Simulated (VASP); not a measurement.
Input of a VASP 6.6.1 run:

INCAR

```
SYSTEM = Hf7AlO15
ALGO = Normal
EDIFF = 1E-6
ENCUT = 520
GGA_COMPAT = .FALSE.
ISIF = 2
ISMEAR = -1
LASPH = .TRUE.
LCHARG = .TRUE.
LELF = .TRUE.
LREAL = .FALSE.
LVHAR = .TRUE.
LWAVE = .FALSE.
NBANDS = 98
NELECT = 162.0
NELM = 120
PREC = Accurate
SIGMA = 0.01
```

KPOINTS

```
Automatic mesh
0
Gamma
  1 1 1
  0.25 0.25 0.25
```

The input POSCAR:

```
Hf7AlO15
1.0
    0.0000000000      5.0697034800      5.1017273300
    5.2943205200      0.0000000000      5.1017273300
    5.2943205200      5.0697034800      0.0000000000
Hf Al O
7 1 15
Direct
    0.2292891800      0.0030791900      0.0294562700
    0.2668406900      0.4773901800      0.9959894900
    0.7692603500      0.9739466700      0.5054261300
    0.1800441900      0.0426019000      0.5191546200
    0.7108391700      0.5277076800      0.0037598100
    0.2778078700      0.4765310700      0.4808857300
    0.7438517500      0.9857379100      0.9978881100
    0.7316256900      0.4918065100      0.5092356400
    0.0538762700      0.3656814500     -0.0374685400
    0.7265265500      0.6541973700      0.2195957500
    0.4259948100      0.5035354400      0.6469954000
    0.9036216500      0.9845446500      0.1683423100
    0.1068466600      0.3883269600      0.3613508100
    0.6163426300      0.8838283400      0.8601845200
    0.3389680800      0.6508619100      0.1276975400
    0.8360460400      0.1676716000      0.6165214000
    0.1054298800      0.8355352600      0.4473613000
    0.6089286300      0.3307469400      0.9594726400
    0.3691168500      0.0749582600      0.1715451700
    0.7527481400      0.6551051300      0.6208943000
    0.2797646600      0.1267042300      0.6853360700
    0.0861510900      0.8087070700      0.8502602100
    0.5958293800      0.3003680400      0.3471479000
```

Potentials or basis: VASP PAW LDA potentials, release 64 (Hf_pv, Al, O).

Command:

```bash
$ cat potpaw_LDA.64/Hf_pv/POTCAR potpaw_LDA.64/Al/POTCAR potpaw_LDA.64/O/POTCAR > POTCAR
$ mpirun -np 1 vasp_std > vasp.out
```

**Question.** What does it give for the largest force?

**Answer.** 0.523 eV/Å.

Forces on the atoms (eV/Å):
```
Hf  -0.088  0.087  0.064
Hf  -0.141  0.017  0.144
Hf  -0.014  0.189  0.021
Hf   0.323 -0.391 -0.128
Hf   0.207 -0.112 -0.298
Hf  -0.441  0.118  0.245
Hf  -0.151 -0.120 -0.079
Al  -0.022 -0.016 -0.066
O    0.127  0.058 -0.051
O   -0.102 -0.292  0.203
O    0.005 -0.073 -0.257
O   -0.003  0.062  0.023
O   -0.368  0.256 -0.092
O   -0.156  0.186 -0.051
O    0.127  0.176  0.155
O   -0.184  0.313 -0.043
O    0.150 -0.158  0.025
O    0.139  0.044 -0.110
O    0.034 -0.255 -0.008
O    0.265  0.120  0.276
O    0.154 -0.095 -0.102
O    0.047 -0.014  0.091
O    0.092 -0.100  0.038
```

Caveat: the cell carries a net charge on a neutralising background, which shifts energy and pressure.

The LDA single point behind this (23 atoms in its input) took 2 min on one MPI rank of Intel Xeon 8481C. The host was shared with other jobs.
